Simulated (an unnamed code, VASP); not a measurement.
Two plane-wave programs on Cu

The input POSCAR:

```
Cu
1.0
   -1.4427933200      1.4427933200      1.3760814500
    1.4427933200     -1.4427933200      1.3760814500
    1.4427933200      1.4427933200     -1.3760814500
Cu
1
Direct
    0.0000000000      0.0000000000      0.0000000000
```

The input INCAR.step1:

```
SYSTEM = Cu
ALGO = Normal
EDIFF = 1E-4
ENCUT = 520
GGA = PE
ISMEAR = 0
LASPH = .TRUE.
LCHARG = .FALSE.
LREAL = .FALSE.
LWAVE = .TRUE.
NBANDS = 12
NELM = 60
PREC = Accurate
SIGMA = 0.02
```

File INCAR.step2:

```
SYSTEM = Cu
ALGO = Normal
EDIFF = 1E-6
ENCUT = 520
ISIF = 2
ISMEAR = 0
ISTART = 1
LASPH = .TRUE.
LCHARG = .FALSE.
LMIXTAU = .TRUE.
LREAL = .FALSE.
LWAVE = .FALSE.
METAGGA = R2SCAN
NBANDS = 12
NELM = 60
PREC = Accurate
SIGMA = 0.02
```

Contents of KPOINTS:

```
k-points
0
G
  20 20 20
  0 0 0
```

Input for the unnamed code:

```yaml
crystal:
  lattice:
    - [-1.44279332, 1.44279332, 1.37608145]
    - [1.44279332, -1.44279332, 1.37608145]
    - [1.44279332, 1.44279332, -1.37608145]
  atoms:
    - { symbol: Cu, position: [0.0, 0.0, 0.0] }
basis:
  ecutwfc: 500
kpoints:
  mp_grid: { grid: [20, 20, 20] }
hamiltonian:
  xc: r2scan
scf:
  occupations: { method: gaussian, width: 0.02 }
output:
  forces: true
  stress: true
  eigenvalues: true
```

Alike in both runs: task single point; functional r2SCAN; k mesh 20 × 20 × 20; occupations gaussian, width 0.02 eV; no spin polarisation.

|  | VASP | unnamed code |
| --- | --- | --- |
| version | VASP 6.6.1 | unnamed code |
| potentials or method | VASP PAW PBE potentials, release 64 (Cu) | scalar-relativistic, plane waves, PAW |
| plane-wave cutoff (eV) | 520 | 500 |
| valence electrons in the cell | 11 | 19 |

|  | VASP | unnamed code | unnamed code less VASP |
| --- | --- | --- | --- |
| gap on the k mesh at the Fermi level (eV) | none | none | - |
| pressure (GPa) | 0.9 | 0.3 | -0.69 |
| traceless stress, the component that is largest in VASP (GPa) | -0.33 | -0.27 | +0.065 |

VASP's potentials were made for PBE, not for r2SCAN. A gap of «none» marks a metal or a gap that the smearing closes. VASP's potentials hold 11 valence electrons a cell and the unnamed code's 19, so a difference there can come from the potentials and not from the codes.

Run times:

- unnamed code: 4.2 s of wall time on 1 thread of an AMD EPYC 9R45 (Zen 5), started by `dft run input.yaml --threads 1 --pin off --max-ram 2560MiB --backend cpu --events-out ev --progress --plain --runs-dir out`.

Each run was timed once on a host shared with other jobs, which can slow it. A run may also have computed things that aren't shown. The unnamed code was a development build. These times show the scale of the cost.
